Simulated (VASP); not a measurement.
# BaTiO3 (P4mm) in VASP: further runs

Runs on BaTiO3. Level: PBE+U. Tasks: single point.

Everything below comes from runs of VASP 6.6.1. Logs are shortened: lines on timing, memory, paths and dates and some standing lists are left out, and cuts for length are marked.

### 1 The cell of the first run

Symmetry: P4mm, No. 99, tetragonal system. Conventional cell: a = 4.011 Å, b = 4.011 Å, c = 4.127 Å, α = 90.00°, β = 90.00°, γ = 90.00°. Ba (site symmetry 4mm) has 12 O at 2.81 to 2.94 Å and 8 Ti at 3.47 to 3.54 Å within 3.7 Å. Within 2.5 Å of Ti (site symmetry 4mm) lie 6 O at 1.86 to 2.27 Å. O (site symmetry 4mm) has 2 Ti at 1.86 to 2.27 Å within 2.5 Å. Within 2.7 Å of O (site symmetry 2mm) lie 2 Ti at 2.01 Å.

### 2 Single point, PBE+U

The input, INCAR:

```
ALGO = Normal
EDIFF = 1E-6
ENCUT = 520
GGA = PE
ISIF = 2
ISMEAR = 0
LASPH = True
LCHARG = False
LDAU = True
LDAUJ = 0 0 0
LDAUL = -1 2 -1
LDAUPRINT = 1
LDAUTYPE = 2
LDAUU = 0 4 0
LMAXMIX = 4
LREAL = False
LWAVE = False
NBANDS = 28
NELM = 150
PREC = Accurate
SIGMA = 0.02
```

The input, KPOINTS:

```
k-points
0
Gamma
  8 8 8
```

The input, POSCAR:

```
BaTiO3
1.0
    4.0112014463      0.0000000000      0.0000000000
    0.0000000000      4.0112014463      0.0000000000
    0.0000000000      0.0000000000      4.1267667867
Ba Ti O
1 1 3
Direct
    0.0000000000      0.0000000000     -0.0044913172
    0.5000000000      0.5000000000      0.4811993323
    0.5000000000      0.5000000000      0.0315330395
    0.5000000000      0.0000000000      0.5173794727
    0.0000000000      0.5000000000      0.5173794727
```

Potentials or basis: VASP PAW PBE potentials, release 64 (Ba_sv, Ti_sv, O).

Run with:

```
$ cat potpaw_PBE.64/Ba_sv/POTCAR potpaw_PBE.64/Ti_sv/POTCAR potpaw_PBE.64/O/POTCAR > POTCAR
$ mpirun -np 1 vasp_std > vasp.out
```

OUTCAR:

```text
EDIFF = 1E-6
   ENCUT = 520
   GGA = PE
   ISIF = 2
   ISMEAR = 0
   LASPH = True
   LREAL = False
   NELM = 150
   PREC = Accurate

 ion  position               nearest neighbor table
   1  0.000  0.000  0.996-   4 2.81   5 2.81   5 2.81   4 2.81   3 2.84   3 2.84   3 2.84   3 2.84
                             4 2.94   5 2.94   5 2.94   4 2.94   2 3.47   2 3.47   2 3.47   2 3.47
   2  0.500  0.500  0.481-   3 1.86   4 2.01   5 2.01   4 2.01   5 2.01   3 2.27   1 3.47   1 3.47
                             1 3.47   1 3.47   1 3.54   1 3.54   1 3.54   1 3.54
   3  0.500  0.500  0.032-   2 1.86   2 2.27   1 2.84   1 2.84   1 2.84   1 2.84
   4  0.500  0.000  0.517-   2 2.01   2 2.01   1 2.81   1 2.81   1 2.94   1 2.94
   5  0.000  0.500  0.517-   2 2.01   2 2.01   1 2.81   1 2.81   1 2.94   1 2.94

  LATTYP: Found a simple tetragonal cell.
 ALAT       =     4.0112014463
 C/A-ratio  =     1.0288106548

  Lattice vectors:

 A1 = (   4.0112014463,   0.0000000000,   0.0000000000)
 A2 = (   0.0000000000,   4.0112014463,   0.0000000000)
 A3 = (   0.0000000000,   0.0000000000,   4.1267667867)

Analysis of symmetry for initial positions (statically):
=====================================================================
 Subroutine PRICEL returns:
 Original cell was already a primitive cell.

 Routine SETGRP: Setting up the symmetry group for a
 simple tetragonal supercell.

 Subroutine GETGRP returns: Found  8 space group operations
 (whereof  8 operations were pure point group operations)
 out of a pool of 16 trial point group operations.

The static configuration has the point symmetry C_4v.

Analysis of symmetry for dynamics (positions and initial velocities):
=====================================================================
 Subroutine PRICEL returns:
 Original cell was already a primitive cell.

 Routine SETGRP: Setting up the symmetry group for a
 simple tetragonal supercell.

 Subroutine GETGRP returns: Found  8 space group operations
 (whereof  8 operations were pure point group operations)
[... 162 lines left out ...]

spin component  2

  0.1010 -0.0000  0.0000  0.0000 -0.0000
 -0.0000  0.1121  0.0000  0.0000 -0.0000
  0.0000  0.0000  0.2458 -0.0000 -0.0000
  0.0000  0.0000 -0.0000  0.1121  0.0000
 -0.0000 -0.0000 -0.0000  0.0000  0.2313

 occupancies and eigenvectors

  o =  0.1010  v =  1.0000  0.0000  0.0000  0.0000  0.0000  0.0000  0.0000  0.0000  0.0000  0.0000      0.0000  0.0000  0.0000  0.0000  0.0000  0.0000  0.0000  0.0000  0.0000  0.0000
  o =  0.1010  v =  0.0000  0.0000  0.0000  0.0000  0.0000  1.0000  0.0000  0.0000  0.0000  0.0000      0.0000  0.0000  0.0000  0.0000  0.0000  0.0000  0.0000  0.0000  0.0000  0.0000
  o =  0.1121  v =  0.0000 -0.0007  0.0000  1.0000  0.0000  0.0000  0.0000  0.0000  0.0000  0.0000      0.0000  0.0000  0.0000  0.0000  0.0000  0.0000  0.0000  0.0000  0.0000  0.0000
  o =  0.1121  v =  0.0000 -1.0000  0.0000 -0.0007  0.0000  0.0000  0.0000  0.0000  0.0000  0.0000      0.0000  0.0000  0.0000  0.0000  0.0000  0.0000  0.0000  0.0000  0.0000  0.0000
  o =  0.1121  v =  0.0000  0.0000  0.0000  0.0000  0.0000  0.0000 -1.0000  0.0000 -0.0007  0.0000      0.0000  0.0000  0.0000  0.0000  0.0000  0.0000  0.0000  0.0000  0.0000  0.0000
  o =  0.1121  v =  0.0000  0.0000  0.0000  0.0000  0.0000  0.0000 -0.0007  0.0000  1.0000  0.0000      0.0000  0.0000  0.0000  0.0000  0.0000  0.0000  0.0000  0.0000  0.0000  0.0000
  o =  0.2313  v =  0.0000 -0.0000 -0.0000  0.0000 -1.0000  0.0000  0.0000  0.0000  0.0000  0.0000      0.0000  0.0000  0.0000  0.0000  0.0000  0.0000  0.0000  0.0000  0.0000  0.0000
  o =  0.2313  v =  0.0000  0.0000  0.0000  0.0000  0.0000  0.0000 -0.0000 -0.0000  0.0000 -1.0000      0.0000  0.0000  0.0000  0.0000  0.0000  0.0000  0.0000  0.0000  0.0000  0.0000
  o =  0.2458  v =  0.0000  0.0000  0.0000  0.0000  0.0000  0.0000 -0.0000 -1.0000 -0.0000  0.0000      0.0000  0.0000  0.0000  0.0000  0.0000  0.0000  0.0000  0.0000  0.0000  0.0000
  o =  0.2458  v =  0.0000 -0.0000 -1.0000 -0.0000  0.0000  0.0000  0.0000  0.0000  0.0000  0.0000      0.0000  0.0000  0.0000  0.0000  0.0000  0.0000  0.0000  0.0000  0.0000  0.0000

 number of electron      39.9999986 magnetization

 Free energy of the ion-electron system (eV)
  ---------------------------------------------------
  ext. energy  EPLUGINS =         0.00000000
  ---------------------------------------------------
  free energy    TOTEN  =       -37.31081076 eV

  energy without entropy =      -37.31081076  energy(sigma->0) =      -37.31081076

 E-fermi :   4.1049     XC(G=0): -11.0704

 val. band max:        3.8218084830   @ k =   0.5000   0.5000   0.5000
 cond. band min:       6.0553814431   @ k =   0.0000   0.0000   0.0000
 fundamental gap:      2.2335729601
 Fermi energy:         4.1048957467

 k-point     1 :       0.0000    0.0000    0.0000
  band No.  band energies     occupation
      1     -53.9575      2.00000
      2     -30.1779      2.00000
      3     -30.1066      2.00000
      4     -30.1066      2.00000
      5     -21.2330      2.00000
      6     -13.1666      2.00000
[... 733 lines left out ...]
     27      11.4446      0.00000
     28      12.2601      0.00000

 [... further k-points ...]

------------------------ aborting loop because EDIFF is reached ----------------------------------------

  FORCE on cell =-STRESS in cart. coord.  units (eV):
  Direction    XX          YY          ZZ          XY          YZ          ZX
  --------------------------------------------------------------------------------------
  -------------------------------------------------------------------------------------
  Total        1.3773852      1.3773852      1.5930351      0.0000000      0.0000000      0.0000000
  in kB       33.2358760     33.2358760     38.4394406      0.0000000      0.0000000      0.0000000
  external PRESSURE =      34.9703975 kB  Pullay stress =       0.0000000 kB

 VOLUME and BASIS-vectors are now :
 -----------------------------------------------------------------------------
  energy-cutoff  :      520.00
  volume of cell :       66.40
      direct lattice vectors                 reciprocal lattice vectors
     4.011201446  0.000000000  0.000000000     0.249301865  0.000000000  0.000000000
     0.000000000  4.011201446  0.000000000     0.000000000  0.249301865  0.000000000
     0.000000000  0.000000000  4.126766787     0.000000000  0.000000000  0.242320454

 POSITION                                       TOTAL-FORCE (eV/Angst)
 -----------------------------------------------------------------------------------
      0.00000      0.00000      4.10823         0.000000     -0.000000      0.041561
      2.00560      2.00560      1.98580        -0.000000      0.000000      0.558260
      2.00560      2.00560      0.13013        -0.000000     -0.000000     -0.569851
      2.00560      0.00000      2.13510        -0.000000     -0.000000     -0.014985
      0.00000      2.00560      2.13510         0.000000     -0.000000     -0.014985
 -----------------------------------------------------------------------------------
    total drift:                                0.000000      0.000000      0.000517

  FREE ENERGIE OF THE ION-ELECTRON SYSTEM (eV)
  ---------------------------------------------------
  free  energy   TOTEN  =       -37.3108107568 eV

  energy  without entropy=      -37.3108107568  energy(sigma->0) =      -37.31081076
```

OSZICAR:

```text
N       E                     dE             d eps       ncg     rms          rms(c)
DAV:   1     0.443801561215E+03    0.44380E+03   -0.20849E+04  4200   0.154E+03
DAV:   2    -0.305529793373E+01   -0.44686E+03   -0.42641E+03  4848   0.429E+02
DAV:   3    -0.469942159917E+02   -0.43939E+02   -0.43584E+02  5868   0.134E+02
DAV:   4    -0.491424985438E+02   -0.21483E+01   -0.21437E+01  6408   0.251E+01
DAV:   5    -0.492075284082E+02   -0.65030E-01   -0.65015E-01  5788   0.336E+00    0.231E+01
DAV:   6    -0.371712633755E+02    0.12036E+02   -0.57823E+01  6328   0.674E+01    0.889E+00
DAV:   7    -0.373700924201E+02   -0.19883E+00   -0.76284E+00  5588   0.166E+01    0.562E+00
DAV:   8    -0.373181658847E+02    0.51927E-01   -0.12046E+00  5312   0.951E+00    0.217E+00
DAV:   9    -0.373176159689E+02    0.54992E-03   -0.19225E-01  5244   0.354E+00    0.102E+00
DAV:  10    -0.373232439695E+02   -0.56280E-02   -0.10828E-01  4820   0.201E+00    0.952E-01
DAV:  11    -0.373118610702E+02    0.11383E-01   -0.67091E-02  5556   0.230E+00    0.274E-01
DAV:  12    -0.373107937386E+02    0.10673E-02   -0.42531E-03  5188   0.638E-01    0.612E-02
DAV:  13    -0.373108182439E+02   -0.24505E-04   -0.71252E-04  5508   0.164E-01    0.355E-02
DAV:  14    -0.373108271954E+02   -0.89515E-05   -0.77234E-05  6376   0.787E-02    0.320E-02
DAV:  15    -0.373108136767E+02    0.13519E-04   -0.24991E-05  5896   0.371E-02    0.148E-02
DAV:  16    -0.373108140350E+02   -0.35825E-06   -0.11389E-05  5364   0.279E-02    0.161E-02
DAV:  17    -0.373108107134E+02    0.33215E-05   -0.82438E-06  5388   0.251E-02    0.512E-03
DAV:  18    -0.373108107568E+02   -0.43417E-07   -0.45645E-07  2696   0.449E-03
   1 F= -.37310811E+02 E0= -.37310811E+02  d E =-.215786E-91
```

It took 65 s on 1 thread of Intel Xeon 6975P-C (Granite Rapids), shared host; peak memory 0.27 GiB.

Results:

* Free energy: -37.3108 eV
* Pressure: 3.5 GPa
* Largest force: 0.570 eV/Å
* Band gap on the k mesh: 2.23 eV (least direct gap 2.70 eV)

Forces on the atoms (eV/Å):
```
Ba   0.000  0.000  0.042
Ti   0.000  0.000  0.558
O    0.000  0.000 -0.570
O    0.000  0.000 -0.015
O    0.000  0.000 -0.015
```

Eigenvalues of the final occupation matrices:
```tsv
site	spin	trace	eigenvalues
site 2 d	1	0.80	0.10 0.11 0.11 0.23 0.25
site 2 d	2	0.80	0.10 0.11 0.11 0.23 0.25
```

Caveat: the cell stands under pressure; spin-orbit coupling is left out, which moves the levels of the heavy elements.

[end of part 1 of 2]
